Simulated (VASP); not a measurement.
# BN in VASP: a series of runs, part 2 of 2

VASP 6.6.1. Earlier steps stand in the parts before.

## Step 3: Single point, PBE

File INCAR:

```
SYSTEM = BN
PREC = Accurate
ENCUT = 520
EDIFF = 1E-6
ISMEAR = 0
SIGMA = 0.01
LREAL = .FALSE.
LASPH = .TRUE.
NELM = 120
ALGO = Normal
ISIF = 2
LWAVE = .FALSE.
LCHARG = .TRUE.
GGA = PE
LELF = .TRUE.
LVHAR = .TRUE.
NBANDS = 11
GGA_COMPAT = .FALSE.
NELMDL = -8
```

File KPOINTS:

```
regular mesh
0
G
  9 9 1
  0 0 0
```

File POSCAR:

```
BN
1.0
    2.5040000000      0.0000000000      0.0000000000
   -1.2520000000      2.1685276111      0.0000000000
    0.0000000000      0.0000000000     10.0000000000
B N
1 1
Direct
    0.3333333333      0.6666666667      0.5000000000
    0.6666666667      0.3333333333      0.5000000000
```

Potentials or basis: VASP PAW PBE potentials, release 64 (B, N).

Run with:

```bash
$ cat potpaw_PBE.64/B/POTCAR potpaw_PBE.64/N/POTCAR > POTCAR
$ mpirun -np 1 vasp_std > vasp.out
```

OUTCAR:

```text
SYSTEM = BN
   PREC = Accurate
   ENCUT = 520
   EDIFF = 1E-6
   ISMEAR = 0
   LREAL = .FALSE.
   LASPH = .TRUE.
   NELM = 120
   ISIF = 2
   GGA = PE
   NELMDL = -8

 ion  position               nearest neighbor table
   1  0.333  0.667  0.500-   2 1.45   2 1.45   2 1.45
   2  0.667  0.333  0.500-   1 1.45   1 1.45   1 1.45

  LATTYP: Found a hexagonal cell.
 ALAT       =     2.5040000000
 C/A-ratio  =     3.9936102236

  Lattice vectors:

 A1 = (   2.5040000000,   0.0000000000,   0.0000000000)
 A2 = (  -1.2520000000,   2.1685276111,   0.0000000000)
 A3 = (   0.0000000000,   0.0000000000,  10.0000000000)

Analysis of symmetry for initial positions (statically):
=====================================================================
 Subroutine PRICEL returns:
 Original cell was already a primitive cell.

 Routine SETGRP: Setting up the symmetry group for a
 hexagonal supercell.

 Subroutine GETGRP returns: Found 12 space group operations
 (whereof 12 operations were pure point group operations)
 out of a pool of 24 trial point group operations.

The static configuration has the point symmetry D_3h.

Analysis of symmetry for dynamics (positions and initial velocities):
[... 157 lines left out ...]
      2      -8.3637      2.00000
      3      -4.4552      2.00000
      4      -4.4552      2.00000
      5       1.4451      0.00000
      6       3.0904      0.00000
      7       4.1574      0.00000
      8       8.1668      0.00000
      9       8.4771      0.00000
     10       8.4771      0.00000
     11       9.1747      0.00000
[... 141 lines left out ...]
 k-point    12 :       0.3333    0.3333    0.0000
  band No.  band energies     occupation
      1     -17.1176      2.00000
      2     -11.0268      2.00000
      3     -10.2806      2.00000
      4      -3.1140      2.00000
      5       1.5734      0.00000
      6       9.2650      0.00000
      7      10.2335      0.00000
      8      11.4692      0.00000
      9      11.9369      0.00000
     10      13.2345      0.00000
     11      13.4825      0.00000

------------------------ aborting loop because EDIFF is reached ----------------------------------------

  FORCE on cell =-STRESS in cart. coord.  units (eV):
  Direction    XX          YY          ZZ          XY          YZ          ZX
  --------------------------------------------------------------------------------------
  -------------------------------------------------------------------------------------
  Total        0.4099946      0.4099946     -0.0180386      0.0000000      0.0000000      0.0000000
  in kB       12.0973272     12.0973272     -0.5322469      0.0000000      0.0000000      0.0000000
  external PRESSURE =       7.8874692 kB  Pullay stress =       0.0000000 kB

 VOLUME and BASIS-vectors are now :
 -----------------------------------------------------------------------------
  energy-cutoff  :      520.00
  volume of cell :       54.30
      direct lattice vectors                 reciprocal lattice vectors
     2.504000000  0.000000000  0.000000000     0.399361022  0.230571194  0.000000000
    -1.252000000  2.168527611  0.000000000     0.000000000  0.461142388  0.000000000
     0.000000000  0.000000000 10.000000000     0.000000000  0.000000000  0.100000000

 POSITION                                       TOTAL-FORCE (eV/Angst)
 -----------------------------------------------------------------------------------
     -0.00000      1.44569      5.00000         0.000000      0.000000      0.000000
      1.25200      0.72284      5.00000        -0.000000      0.000000      0.000000
 -----------------------------------------------------------------------------------
    total drift:                               -0.000000      0.000000      0.000000

  FREE ENERGIE OF THE ION-ELECTRON SYSTEM (eV)
  ---------------------------------------------------
  free  energy   TOTEN  =       -17.5990839590 eV

  energy  without entropy=      -17.5990839590  energy(sigma->0) =      -17.59908396
```

OSZICAR:

```text
N       E                     dE             d eps       ncg     rms          rms(c)
DAV:   1     0.422705266880E+02    0.42271E+02   -0.35910E+03   264   0.557E+02
DAV:   2    -0.157489447903E+02   -0.58019E+02   -0.53225E+02   361   0.143E+02
DAV:   3    -0.195021020894E+02   -0.37532E+01   -0.37422E+01   345   0.397E+01
[... 12 lines left out ...]
DAV:  16    -0.175988970373E+02   -0.19526E-02   -0.42579E-04   287   0.861E-02    0.664E-03
DAV:  17    -0.175990254574E+02   -0.12842E-03   -0.13770E-05   302   0.142E-02    0.344E-03
DAV:  18    -0.175990816045E+02   -0.56147E-04   -0.51626E-06   273   0.840E-03    0.689E-04
DAV:  19    -0.175990836250E+02   -0.20205E-05   -0.84274E-08   336   0.179E-03    0.569E-04
DAV:  20    -0.175990839590E+02   -0.33395E-06   -0.26765E-08   311   0.913E-04
   1 F= -.17599084E+02 E0= -.17599084E+02  d E =-.289760E-68
```

stdout:

```text
POSCAR found type information on POSCAR B N
 POSCAR found :  2 types and       2 ions
 scaLAPACK will be used
 LDA part: xc-table for (Slater+PW92), standard interpolation
 POSCAR, INCAR and KPOINTS ok, starting setup
 FFT: planning ... GRIDC
 FFT: planning ... GRID_SOFT
 FFT: planning ... GRID
 WAVECAR not read
 entering main loop
```

Run time: 12 s. Hardware: 1 thread of Intel Xeon 6975P-C, shared host; peak memory 0.16 GiB.

What came out:

```yaml
Free_energy: -17.5991 eV
Band_gap_on_the_k_mesh: 4.56 eV, indirect (least direct gap 4.69 eV)
```

Levels at points of the mesh, in eV from the valence-band top:
| k point | band 1 | band 2 | band 3 | band 4 | band 5 | band 6 | band 7 | band 8 | band 9 |
| --- | --- | --- | --- | --- | --- | --- | --- | --- | --- |
| (0.00, 0.00, 0.00) | -17.67 | -5.25 | -1.34 | -1.34 | 4.56 | 6.20 | 7.27 | 11.28 | 11.59 |

## Step 4: Single point, PBE

File INCAR:

```
ALGO = Normal ; EDIFF = 1E-6
ENCUT = 520 ; GGA = PE
GGA_COMPAT = False ; ISIF = 2
ISMEAR = 0 ; LASPH = True
LCHARG = True ; LELF = True
LREAL = False ; LVHAR = True
LWAVE = False ; NBANDS = 11
NELM = 120 ; NELMDL = -8
PREC = Accurate ; SIGMA = 0.01
```

File KPOINTS:

```
k-points
0
Gamma
  12 12 1
```

POSCAR is that of step 3.

Run with:

```bash
$ cat potpaw_PBE.64/B/POTCAR potpaw_PBE.64/N/POTCAR > POTCAR
$ mpirun -np 1 vasp_std > vasp.out
```

It took 15 s on 1 thread of Intel Xeon 6975P-C, shared host; peak memory 0.17 GiB.

The run converged. Its results:

| Property | Result |
| --- | --- |
| Free energy | -17.5991 eV |
| Band gap on the k mesh | 4.56 eV, indirect (least direct gap 4.69 eV) |

Levels at points of the mesh, in eV from the valence-band top:
```
           k point  band 1  band 2  band 3  band 4  band 5  band 6  band 7  band 8  band 9
(0.00, 0.00, 0.00)  -17.67   -5.25   -1.34   -1.34    4.56    6.20    7.26   11.28   11.59
(0.50, 0.00, 0.00)  -14.59   -8.89   -4.14   -0.91    4.80    9.75   12.38   12.78   13.44
```
